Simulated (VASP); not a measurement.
# MnBr (Pm-3m) in VASP: single point with PBE

Aim: the single point of MnBr with PBE.

All numbers are computed with VASP 6.6.1; they aren't measurements. Logs are shortened: lines on timing, memory, paths and dates and some standing lists are left out, and cuts for length are marked.

## Step 1: The cell of the first run

It takes space group Pm-3m (No. 221, cubic). Conventional cell: a = 3.378 Å, b = 3.378 Å, c = 3.378 Å, α = 90.00°, β = 90.00°, γ = 90.00°. Within 3.9 Å of Mn (site symmetry m-3m) lie 8 Br at 2.93 Å and 6 Mn at 3.38 Å. Br (site symmetry m-3m) has 8 Mn at 2.93 Å and 6 Br at 3.38 Å within 3.9 Å.

## Step 2: Single point, PBE, collinear spin, ferromagnetic start

The input, INCAR:

```
ALGO = Normal ; EDIFF = 1E-6
ENCUT = 520 ; GGA = PE
ISIF = 2 ; ISMEAR = 0
ISPIN = 2 ; LASPH = T
LCHARG = T ; LELF = T
LMAXMIX = 4 ; LORBIT = 11
LREAL = F ; LVHAR = T
LWAVE = F ; MAGMOM = 4.29 0
NBANDS = 21 ; NELM = 150
PREC = Accurate ; SIGMA = 0.1
```

The input, KPOINTS:

```
k-points
0
Gamma
  16 16 16
```

The input, POSCAR:

```
MnBr
1.0
    3.3780447183      0.0000000000      0.0000000000
    0.0000000000      3.3780447183      0.0000000000
    0.0000000000      0.0000000000      3.3780447183
Mn Br
1 1
Direct
    0.0000000000      0.0000000000      0.0000000000
    0.5000000000      0.5000000000      0.5000000000
```

Potentials or basis: VASP PAW PBE potentials, release 64 (Mn_pv, Br).

On the command line:

```sh
$ cat potpaw_PBE.64/Mn_pv/POTCAR potpaw_PBE.64/Br/POTCAR > POTCAR
$ mpirun -np 1 vasp_std > vasp.out
```

OUTCAR:

```text
EDIFF = 1E-6
   ENCUT = 520
   GGA = PE
   ISIF = 2
   ISMEAR = 0
   ISPIN = 2
   LASPH = T
   LORBIT = 11
   LREAL = F
   NELM = 150
   PREC = Accurate

 ion  position               nearest neighbor table
   1  0.000  0.000  0.000-   2 2.93   2 2.93   2 2.93   2 2.93   2 2.93   2 2.93   2 2.93   2 2.93

   2  0.500  0.500  0.500-   1 2.93   1 2.93   1 2.93   1 2.93   1 2.93   1 2.93   1 2.93   1 2.93

  LATTYP: Found a simple cubic cell.
 ALAT       =     3.3780447183

  Lattice vectors:

 A1 = (   3.3780447183,   0.0000000000,   0.0000000000)
 A2 = (   0.0000000000,   3.3780447183,   0.0000000000)
 A3 = (   0.0000000000,   0.0000000000,   3.3780447183)

Analysis of symmetry for initial positions (statically):
=====================================================================
 Subroutine PRICEL returns:
 Original cell was already a primitive cell.

 Routine SETGRP: Setting up the symmetry group for a
 simple cubic supercell.

 Subroutine GETGRP returns: Found 48 space group operations
 (whereof 48 operations were pure point group operations)
 out of a pool of 48 trial point group operations.

The static configuration has the point symmetry O_h .

Analysis of symmetry for dynamics (positions and initial velocities):
=====================================================================
 Subroutine PRICEL returns:
 Original cell was already a primitive cell.

 Routine SETGRP: Setting up the symmetry group for a
 simple cubic supercell.

 Subroutine GETGRP returns: Found 48 space group operations
 (whereof 48 operations were pure point group operations)
 out of a pool of 48 trial point group operations.

The dynamic configuration has the point symmetry O_h .

Analysis of structural, dynamic, and magnetic symmetry:
=====================================================================
 Subroutine PRICEL returns:
 Original cell was already a primitive cell.

 Routine SETGRP: Setting up the symmetry group for a
 simple cubic supercell.

 Subroutine GETGRP returns: Found 48 space group operations
 (whereof 48 operations were pure point group operations)
 out of a pool of 48 trial point group operations.

The overall configuration has the point symmetry O_h .

 Subroutine INISYM returns: Found 48 space group operations
 (whereof 48 operations are pure point group operations),
 and found     1 'primitive' translations

----------------------------------------------------------------------------------------

                                     Primitive cell

  volume of cell :      38.5475

  direct lattice vectors                    reciprocal lattice vectors
     3.378044718  0.000000000  0.000000000     0.296029237  0.000000000  0.000000000
     0.000000000  3.378044718  0.000000000     0.000000000  0.296029237  0.000000000
     0.000000000  0.000000000  3.378044718     0.000000000  0.000000000  0.296029237

  length of vectors
     3.378044718  3.378044718  3.378044718     0.296029237  0.296029237  0.296029237

  position of ions in fractional coordinates (direct lattice)
     0.000000000  0.000000000  0.000000000
     0.500000000  0.500000000  0.500000000

  ion indices of the primitive-cell ions
   primitive index   ion index
                 1           1
                 2           2

----------------------------------------------------------------------------------------

 KPOINTS: k-points

Automatic generation of k-mesh.
 Grid dimensions read from file:
 generate k-points for:   16   16   16

 Generating k-lattice:

  Cartesian coordinates                     Fractional coordinates (reciprocal lattice)
     0.018501827  0.000000000  0.000000000     0.062500000  0.000000000  0.000000000
     0.000000000  0.018501827  0.000000000     0.000000000  0.062500000  0.000000000
     0.000000000  0.000000000  0.018501827     0.000000000  0.000000000  0.062500000

  Length of vectors
     0.018501827  0.018501827  0.018501827

  Shift w.r.t. Gamma in fractional coordinates (k-lattice)
     0.000000000  0.000000000  0.000000000

 Subroutine IBZKPT returns following result:
 ===========================================

 Found    165 irreducible k-points:

 Following reciprocal coordinates:
            Coordinates               Weight
  0.000000  0.000000  0.000000      1.000000
  0.062500  0.000000  0.000000      6.000000
  0.125000  0.000000  0.000000      6.000000
  0.187500  0.000000  0.000000      6.000000
  0.250000  0.000000  0.000000      6.000000
  0.312500  0.000000  0.000000      6.000000
[... 16 lines left out ...]
  0.437500  0.125000  0.000000     24.000000
  0.500000  0.125000  0.000000     12.000000
 [... further k-points ...]
   k-points           NKPTS =    165   k-points in BZ     NKDIM =    165   number of bands    NBANDS=     21
   number of dos      NEDOS =    301   number of ions     NIONS =      2
   total plane-waves  NPLWV =  21952
   dimension x,y,z NGX =    28 NGY =   28 NGZ =   28
   dimension x,y,z NGXF=    56 NGYF=   56 NGZF=   56
   ions per type =               1   1
   NGX,Y,Z   is equivalent  to a cutoff of  13.78, 13.78, 13.78 a.u.
   NGXF,Y,Z  is equivalent  to a cutoff of  27.56, 27.56, 27.56 a.u.
 SYSTEM =  unknown system
   PREC   = accura    normal or accurate (medium, high low for compatibility)
   ISTART =      0    job   : 0-new  1-cont  2-samecut
   ICHARG =      2    charge: 1-file 2-atom 10-const
   ISPIN  =      2    spin polarized calculation?
   LNONCOLLINEAR =      F non collinear calculations
   LSORBIT =      F    spin-orbit coupling
   LASPH  =      T    aspherical Exc in radial PAW
   ENCUT  =  520.0 eV  38.22 Ry    6.18 a.u.   6.28  6.28  6.28*2*pi/ulx,y,z
   NELM   =    150;   NELMIN=  2; NELMDL= -5     # of ELM steps
   EDIFF  = 0.1E-05   stopping-criterion for ELM
   LREAL  =      F    real-space projection
   EDIFFG = 0.1E-04   stopping-criterion for IOM
   NSW    =      0    number of steps for IOM
   IBRION =     -1    ionic relax: 0-MD 1-quasi-New 2-CG
   NFREE  =      0    steps in history (QN), initial steepest desc. (CG)
   ISIF   =      2    stress and relaxation
   ISYM   =      2    0-nonsym 1-usesym 2-fastsym
   POTIM  = 0.5000    time-step for ionic-motion
   TEBEG  =    0.0;   TEEND  =   0.0 temperature during run
   PSTRESS=    0.0 pullay stress
   NELECT =      20.0000    total number of electrons
   NUPDOWN=      -1.0000    fix difference up-down
   EMIN   =  10.00;   EMAX   =-10.00  energy-range for DOS
   EFERMI =   0.00;   METHOD = LEGACY
   ISMEAR =     0;   SIGMA  =   0.10  broadening in eV -4-tet -1-fermi 0-gaus
   EFERMI_NEDOS =   21; number of points for ismear=-14 and -15
   IALGO  =     38    algorithm
   IMIX   =      4    mixing-type and parameters
     AMIX     =   0.40;   BMIX     =  1.00
     AMIX_MAG =   1.60;   BMIX_MAG =  1.00
  volume/ion in A,a.u.               =      19.27       130.07
  Fermi-wavevector in a.u.,A,eV,Ry     =   1.315486  2.485907 23.544914  1.730502
  Thomas-Fermi vector in A             =   2.445665
   LORBIT       =     11    0 simple, 1 ext, 2 COOP (PROOUT), +10 PAW based schemes
   GGA     = PE    functional components
   LHFCALC =     F    Hartree Fock is set to
   AEXX    =    0.0000 exact exchange contribution
   IVDW    =     0    specifies the selected vdW correction
   LEPSILON=     F    determine dielectric tensor
   LRPA    =     F    only Hartree local field effects (RPA)
 spin polarized calculation
 Gauss-broadening in eV      SIGMA  =   0.10
  energy-cutoff  :      520.00
  volume of cell :       38.55
 maximum number of plane-waves:      1064
 NGX is ok and might be reduce to    28

 number of electron      19.9999989 magnetization       4.0569737

 Free energy of the ion-electron system (eV)
  ---------------------------------------------------
  ext. energy  EPLUGINS =         0.00000000
  ---------------------------------------------------
  free energy    TOTEN  =       -10.07448557 eV

  energy without entropy =      -10.07068404  energy(sigma->0) =      -10.07258481

 E-fermi :   6.9500     XC(G=0): -10.6717

 val. band max:        6.9453454500   @ k =   0.5000   0.5000   0.0000
 cond. band min:       6.9565320780   @ k =   0.5000   0.5000   0.0625
 fundamental gap:      0.0111866280
 Fermi energy:         6.9499744668

 spin component 1

 k-point     1 :       0.0000    0.0000    0.0000
  band No.  band energies     occupation
      1     -43.0125      1.00000
      2     -43.0125      1.00000
      3     -43.0125      1.00000
      4     -11.0991      1.00000
      5       2.8345      1.00000
      6       2.8345      1.00000
[... 13 lines left out ...]
     20      20.8163      0.00000
     21      20.8163      0.00000
[... 529 lines left out ...]
 k-point    24 :       0.5000    0.1250    0.0000
  band No.  band energies     occupation
      1     -43.0254      1.00000
      2     -43.0133      1.00000
      3     -43.0113      1.00000
      4     -10.3507      1.00000
      5      -1.4387      1.00000
      6       2.0137      1.00000
[... 13 lines left out ...]
     20      22.0096      0.00000
     21      23.7864      0.00000

 [... further k-points ...]

 spin component 2

 k-point     1 :       0.0000    0.0000    0.0000
  band No.  band energies     occupation
      1     -38.9944      1.00000
      2     -38.9944      1.00000
      3     -38.9944      1.00000
      4     -10.9935      1.00000
      5       2.9646      1.00000
      6       2.9646      1.00000
[... 13 lines left out ...]
     20      21.2107      0.00000
     21      21.2107      0.00000
[... 529 lines left out ...]
 k-point    24 :       0.5000    0.1250    0.0000
  band No.  band energies     occupation
      1     -39.0113      1.00000
      2     -38.9954      1.00000
      3     -38.9928      1.00000
      4     -10.2581      1.00000
      5      -1.1556      1.00000
      6       2.5121      1.00000
[... 13 lines left out ...]
     20      22.4719      0.00000
     21      24.0645      0.00000

 [... further k-points ...]

------------------------ aborting loop because EDIFF is reached ----------------------------------------

  FORCE on cell =-STRESS in cart. coord.  units (eV):
  Direction    XX          YY          ZZ          XY          YZ          ZX
  --------------------------------------------------------------------------------------
  -------------------------------------------------------------------------------------
  Total        0.0177955      0.0177955      0.0177955     -0.0000000      0.0000000     -0.0000000
  in kB        0.7396484      0.7396484      0.7396484     -0.0000000      0.0000000     -0.0000000
  external PRESSURE =       0.7396484 kB  Pullay stress =       0.0000000 kB

 VOLUME and BASIS-vectors are now :
 -----------------------------------------------------------------------------
  energy-cutoff  :      520.00
  volume of cell :       38.55
      direct lattice vectors                 reciprocal lattice vectors
     3.378044718  0.000000000  0.000000000     0.296029237  0.000000000  0.000000000
     0.000000000  3.378044718  0.000000000     0.000000000  0.296029237  0.000000000
     0.000000000  0.000000000  3.378044718     0.000000000  0.000000000  0.296029237

 POSITION                                       TOTAL-FORCE (eV/Angst)
 -----------------------------------------------------------------------------------
      0.00000      0.00000      0.00000         0.000000      0.000000      0.000000
      1.68902      1.68902      1.68902         0.000000      0.000000      0.000000
 -----------------------------------------------------------------------------------
    total drift:                               -0.000000      0.000000      0.000000

  FREE ENERGIE OF THE ION-ELECTRON SYSTEM (eV)
  ---------------------------------------------------
  free  energy   TOTEN  =       -10.0744855749 eV

  energy  without entropy=      -10.0706840373  energy(sigma->0) =      -10.07258481

 total charge

# of ion       s       p       d       tot
------------------------------------------
    1        0.169   6.084   5.141  11.394
    2        1.625   3.186   0.051   4.862
--------------------------------------------------
tot          1.793   9.271   5.193  16.256

 magnetization (x)

# of ion       s       p       d       tot
------------------------------------------
    1        0.005   0.011   3.779   3.795
    2        0.018   0.072  -0.000   0.090
--------------------------------------------------
tot          0.024   0.083   3.779   3.885
```

It took 1.7 min on 1 thread of AMD EPYC 9R45 (Zen 5), shared host; peak memory 0.29 GiB.

Results:

```yaml
Free_energy: -10.0745 eV
Pressure: 0.1 GPa
Net_moment: 4.06 μB per cell
Site_moments: Mn +3.79; Br +0.09 μB
Valence_electrons_inside_the_program's_atomic_spheres: Mn 11.39; Br 4.86
```

Caveat: semilocal functionals often make such compounds metallic where correlation or magnetic order opens a gap, which also shifts bond lengths.
